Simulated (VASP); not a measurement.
# RaBr2 in VASP: a series of runs

RaBr2 is run at these levels: r2SCAN; tasks: single point.

Program: VASP 6.6.1. These are calculated values, not measurements. Logs are shortened: lines on timing, memory, paths and dates and some standing lists are left out, and cuts for length are marked.

## Step 1: The cell of the first run

The typed cell holds 3 atoms: a = 5.135 Å, b = 5.135 Å, c = 7.787 Å, α = 90.00°, β = 90.00°, γ = 120.00°.

## Step 2: Single point, r2SCAN (atom 2 (Br) moved 0.12 Å along x)

POSCAR reads:

```
RaBr2
1.0
    5.1349001528      0.0000000000      0.0000000000
   -2.5674500764      4.4469539782      0.0000000000
    0.0000000000      0.0000000000      7.7869363137
Ra Br
1 2
Direct
    0.0000000000      0.0000000000      0.0000000000
    0.3567028238      0.6666666667      0.1959254847
    0.6666666667      0.3333333333      0.8040745153
```

INCAR.step1 reads:

```
  PREC = Accurate
  ENCUT = 520
  ISMEAR = 0
  SIGMA = 0.05
  LREAL = False
  LASPH = True
  NELM = 100
  NBANDS = 19
  GGA = PE
  ALGO = Normal
  EDIFF = 1E-4
  LWAVE = True
  LCHARG = False
```

INCAR.step2 reads:

```
  PREC = Accurate
  ENCUT = 520
  EDIFF = 1E-6
  ISMEAR = 0
  SIGMA = 0.05
  LREAL = False
  LASPH = True
  NELM = 100
  ALGO = Normal
  ISIF = 2
  LWAVE = False
  LCHARG = False
  METAGGA = R2SCAN
  LMIXTAU = True
  NBANDS = 19
  ISTART = 1
```

KPOINTS reads:

```
regular mesh
0
Gamma
  6 6 4
```

Potentials or basis: VASP PAW PBE potentials, release 64 (Ra_sv, Br).

Command:

```console
$ cat potpaw_PBE.64/Ra_sv/POTCAR potpaw_PBE.64/Br/POTCAR > POTCAR
$ cp INCAR.step1 INCAR
$ mpirun -np 1 vasp_std > vasp.out
$ cp INCAR.step2 INCAR
$ mpirun -np 1 vasp_std > vasp.out
```

OUTCAR:

```text
PREC = Accurate
   ENCUT = 520
   EDIFF = 1E-6
   ISMEAR = 0
   LREAL = False
   LASPH = True
   NELM = 100
   ISIF = 2
   METAGGA = R2SCAN
   ISTART = 1

 ion  position               nearest neighbor table
   1  0.000  0.000  0.000-
   2  0.357  0.667  0.196-
   3  0.667  0.333  0.804-

  LATTYP: Found a hexagonal cell.
 ALAT       =     5.1349001528
 C/A-ratio  =     1.5164727808

  Lattice vectors:

 A1 = (   5.1349001528,   0.0000000000,   0.0000000000)
 A2 = (  -2.5674500764,   4.4469539782,   0.0000000000)
 A3 = (   0.0000000000,   0.0000000000,   7.7869363137)

Analysis of symmetry for initial positions (statically):
=====================================================================
 Subroutine PRICEL returns:
 Original cell was already a primitive cell.

 Routine SETGRP: Setting up the symmetry group for a
 hexagonal supercell.

 Subroutine GETGRP returns: Found  1 space group operations
 (whereof  1 operations were pure point group operations)
 out of a pool of 24 trial point group operations.

The static configuration has the point symmetry C_1 .

Analysis of symmetry for dynamics (positions and initial velocities):
=====================================================================
 Subroutine PRICEL returns:
 Original cell was already a primitive cell.

 Routine SETGRP: Setting up the symmetry group for a
 hexagonal supercell.

 Subroutine GETGRP returns: Found  1 space group operations
 (whereof  1 operations were pure point group operations)
 out of a pool of 24 trial point group operations.

The dynamic configuration has the point symmetry C_1 .

 Subroutine INISYM returns: Found  1 space group operations
 (whereof  1 operations are pure point group operations),
 and found     1 'primitive' translations

----------------------------------------------------------------------------------------

                                     Primitive cell

  volume of cell :     177.8121

  direct lattice vectors                    reciprocal lattice vectors
     5.134900153  0.000000000  0.000000000     0.194745754  0.112436513  0.000000000
    -2.567450076  4.446953978  0.000000000     0.000000000  0.224873027  0.000000000
     0.000000000  0.000000000  7.786936314     0.000000000  0.000000000  0.128420210

  length of vectors
     5.134900153  5.134900153  7.786936314     0.224873027  0.224873027  0.128420210
[... 75 lines left out ...]
   ISTART =      1    job   : 0-new  1-cont  2-samecut
   ICHARG =      0    charge: 1-file 2-atom 10-const
   ISPIN  =      1    spin polarized calculation?
   LNONCOLLINEAR =      F non collinear calculations
   LSORBIT =      F    spin-orbit coupling
   LASPH  =      T    aspherical Exc in radial PAW
   ENCUT  =  520.0 eV  38.22 Ry    6.18 a.u.   9.55  9.55 14.48*2*pi/ulx,y,z
   NELM   =    100;   NELMIN=  2; NELMDL=  0     # of ELM steps
   EDIFF  = 0.1E-05   stopping-criterion for ELM
   LREAL  =      F    real-space projection
   EDIFFG = 0.1E-04   stopping-criterion for IOM
   NSW    =      0    number of steps for IOM
   IBRION =     -1    ionic relax: 0-MD 1-quasi-New 2-CG
   NFREE  =      0    steps in history (QN), initial steepest desc. (CG)
   ISIF   =      2    stress and relaxation
   ISYM   =      2    0-nonsym 1-usesym 2-fastsym
   POTIM  = 0.5000    time-step for ionic-motion
   TEBEG  =    0.0;   TEEND  =   0.0 temperature during run
   PSTRESS=    0.0 pullay stress
   NELECT =      24.0000    total number of electrons
   NUPDOWN=      -1.0000    fix difference up-down
   EMIN   =  10.00;   EMAX   =-10.00  energy-range for DOS
[... 5 lines left out ...]
     AMIX     =   0.40;   BMIX     =  1.00
     AMIX_MAG =   1.60;   BMIX_MAG =  1.00
  volume/ion in A,a.u.               =      59.27       399.98
  Fermi-wavevector in a.u.,A,eV,Ry     =   0.839766  1.586927  9.594917  0.705207
  Thomas-Fermi vector in A             =   1.954038
   LORBIT       =      0    0 simple, 1 ext, 2 COOP (PROOUT), +10 PAW based schemes
   METAGGA = R2SCAN    functional components
   LHFCALC =     F    Hartree Fock is set to
   AEXX    =    0.0000 exact exchange contribution
   IVDW    =     0    specifies the selected vdW correction
   LEPSILON=     F    determine dielectric tensor
   LRPA    =     F    only Hartree local field effects (RPA)
 non-spin polarized calculation
 Gauss-broadening in eV      SIGMA  =   0.05
  energy-cutoff  :      520.00
  volume of cell :      177.81
 maximum number of plane-waves:      4841
 NGX is ok and might be reduce to    40
   NGX = 19   NGY = 19   NGZ = 29

 number of electron      23.9999997 magnetization

 Free energy of the ion-electron system (eV)
  ---------------------------------------------------
  ext. energy  EPLUGINS =         0.00000000
  ---------------------------------------------------
  free energy    TOTEN  =       -98.04964388 eV

  energy without entropy =      -98.04964388  energy(sigma->0) =      -98.04964388

 E-fermi :  -2.5232     XC(G=0):  -6.2637

 val. band max:       -2.7774014437   @ k =   0.1667  -0.0000   0.0000
 cond. band min:       2.3063737432   @ k =   0.0000   0.0000   0.0000
 fundamental gap:      5.0837751869
 Fermi energy:        -2.5231808977

 k-point     1 :       0.0000    0.0000    0.0000
  band No.  band energies     occupation
      1     -30.7983      2.00000
      2     -15.5527      2.00000
      3     -15.5429      2.00000
      4     -12.0922      2.00000
      5     -12.0841      2.00000
      6     -11.9789      2.00000
[... 505 lines left out ...]
      6     -11.9941      2.00000
[... 11 lines left out ...]
     18       6.0428      0.00000
     19       6.1588      0.00000

 [... further k-points ...]

------------------------ aborting loop because EDIFF is reached ----------------------------------------

  FORCE on cell =-STRESS in cart. coord.  units (eV):
  Direction    XX          YY          ZZ          XY          YZ          ZX
  --------------------------------------------------------------------------------------
  -------------------------------------------------------------------------------------
  Total       -0.0318674     -0.0732643     -0.0712674      0.2690234     -0.0413092     -0.4302709
  in kB       -0.2871414     -0.6601490     -0.6421554      2.4240382     -0.3722171     -3.8769600
  external PRESSURE =      -0.5298153 kB  Pullay stress =       0.0000000 kB

 VOLUME and BASIS-vectors are now :
 -----------------------------------------------------------------------------
  energy-cutoff  :      520.00
  volume of cell :      177.81
      direct lattice vectors                 reciprocal lattice vectors
     5.134900153  0.000000000  0.000000000     0.194745754  0.112436513  0.000000000
    -2.567450076  4.446953978  0.000000000     0.000000000  0.224873027  0.000000000
     0.000000000  0.000000000  7.786936314     0.000000000  0.000000000  0.128420210

 POSITION                                       TOTAL-FORCE (eV/Angst)
 -----------------------------------------------------------------------------------
      0.00000      0.00000      0.00000         0.179758      0.026272     -0.027371
      0.12000      2.96464      1.52566        -0.231085     -0.026650      0.025004
      2.56745      1.48232      6.26128         0.051327      0.000378      0.002367
 -----------------------------------------------------------------------------------
    total drift:                               -0.000146     -0.000072      0.000028

  FREE ENERGIE OF THE ION-ELECTRON SYSTEM (eV)
  ---------------------------------------------------
  free  energy   TOTEN  =       -98.0496438819 eV

  energy  without entropy=      -98.0496438819  energy(sigma->0) =      -98.04964388
```

OSZICAR.step1:

```text
N       E                     dE             d eps       ncg     rms          rms(c)
DAV:   1     0.192063764646E+03    0.19206E+03   -0.87882E+03  2888   0.100E+03
DAV:   2     0.116916868853E+02   -0.18037E+03   -0.17548E+03  4332   0.204E+02
DAV:   3    -0.107369473948E+02   -0.22429E+02   -0.22381E+02  3477   0.803E+01
DAV:   4    -0.112922313323E+02   -0.55528E+00   -0.55488E+00  4791   0.146E+01
DAV:   5    -0.113021458390E+02   -0.99145E-02   -0.99133E-02  4172   0.140E+00    0.943E+00
DAV:   6    -0.109579752008E+02    0.34417E+00   -0.64708E-01  3387   0.317E+00    0.553E+00
DAV:   7    -0.109416510129E+02    0.16324E-01   -0.49513E-01  3865   0.287E+00    0.237E+00
DAV:   8    -0.109545474045E+02   -0.12896E-01   -0.36646E-02  3785   0.112E+00    0.391E-01
DAV:   9    -0.109528167790E+02    0.17306E-02   -0.13888E-02  3374   0.532E-01    0.488E-01
DAV:  10    -0.109538830466E+02   -0.10663E-02   -0.17791E-03  3246   0.247E-01    0.210E-01
DAV:  11    -0.109540150851E+02   -0.13204E-03   -0.10673E-04  3064   0.628E-02    0.188E-01
DAV:  12    -0.109540532606E+02   -0.38176E-04   -0.93030E-05  2586   0.631E-02
   1 F= -.10954053E+02 E0= -.10954053E+02  d E =-.404124E-11
```

It took 10 min on 1 thread of Intel Xeon Platinum 8488C (Sapphire Rapids), shared host; peak memory 0.55 GiB.

What came out:

| Quantity | Value |
| --- | --- |
| Free energy | -98.0496 eV |
| Pressure | -0.1 GPa |
| Largest force | 0.234 eV/Å |
| Band gap on the k mesh | 5.08 eV (least direct gap 5.11 eV) |

Forces on the atoms (eV/Å):
```
Ra   0.180  0.026 -0.027
Br  -0.231 -0.027  0.025
Br   0.051  0.000  0.002
```

Caveat: the cell differs from its parent crystal (atom 2 (Br) moved 0.12 Å along x); the PAW data sets were made with another functional, which shifts forces and pressure a little; spin-orbit coupling is left out, which moves the levels of the heavy elements.

## Step 3: Single point, r2SCAN (61.64 Å³/atom)

This run uses another cell than the first one, of 61.64 Å³/atom.

POSCAR reads:

```
RaBr2
1.0
    5.1351975454      0.0000000000      0.0000000000
   -2.5675987727      4.4472115277      0.0000000000
    0.0000000000      0.0000000000      8.0974757931
Ra Br
1 2
Direct
    0.0000000000      0.0000000000      0.0000000000
    0.3333333333      0.6666666667      0.1879929241
    0.6666666667      0.3333333333      0.8120070759
```

INCAR.step1 reads:

```
PREC = Accurate
ENCUT = 520
ISMEAR = 0
SIGMA = 0.05
LREAL = False
LASPH = True
NELM = 100
NBANDS = 19
GGA = PE
ALGO = Normal
EDIFF = 1E-4
LWAVE = True
LCHARG = False
```

INCAR.step2 reads:

```
PREC = Accurate
ENCUT = 520
EDIFF = 1E-6
ISMEAR = 0
SIGMA = 0.05
LREAL = False
LASPH = True
NELM = 100
ALGO = Normal
ISIF = 2
LWAVE = False
LCHARG = False
METAGGA = R2SCAN
LMIXTAU = True
NBANDS = 19
ISTART = 1
```

KPOINTS reads:

```
Automatic mesh
0
Gamma
  6 6 4
```

Potentials or basis: VASP PAW PBE potentials, release 64 (Ra_sv, Br).

Command:

```console
$ cat potpaw_PBE.64/Ra_sv/POTCAR potpaw_PBE.64/Br/POTCAR > POTCAR
$ cp INCAR.step1 INCAR
$ mpirun -np 1 vasp_std > vasp.out
$ cp INCAR.step2 INCAR
$ mpirun -np 1 vasp_std > vasp.out
```

Run time: 3.6 min. Hardware: 1 thread of Intel Xeon Platinum 8488C (Sapphire Rapids), shared host; peak memory 0.4 GiB.

It converged, with:

```yaml
Free_energy: -98.0602 eV
Pressure: -0.1 GPa
Band_gap_on_the_k_mesh: 5.15 eV (least direct gap 5.19 eV)
```

Levels at points of the mesh, in eV from the valence-band top:
| k point | band 8 | band 9 | band 10 | band 11 | band 12 | band 13 | band 14 | band 15 | band 16 | band 17 |
| --- | --- | --- | --- | --- | --- | --- | --- | --- | --- | --- |
| (0.00, 0.00, 0.00) | -0.91 | -0.91 | -0.13 | -0.13 | -0.04 | 5.15 | 6.66 | 6.66 | 7.53 | 7.61 |
| (0.50, 0.00, 0.00) | -0.61 | -0.40 | -0.29 | -0.25 | -0.14 | 5.98 | 6.91 | 7.64 | 8.05 | 8.07 |
| (0.00, 0.00, 0.50) | -0.91 | -0.88 | -0.14 | -0.13 | -0.13 | 5.67 | 6.64 | 6.64 | 6.83 | 7.67 |
| (0.50, 0.00, 0.50) | -0.62 | -0.43 | -0.28 | -0.24 | -0.09 | 6.07 | 7.16 | 7.77 | 7.79 | 8.04 |

Caveat: the PAW data sets were made with another functional, which shifts forces and pressure a little; spin-orbit coupling is left out, which moves the levels of the heavy elements. A k mesh can miss the band edges.
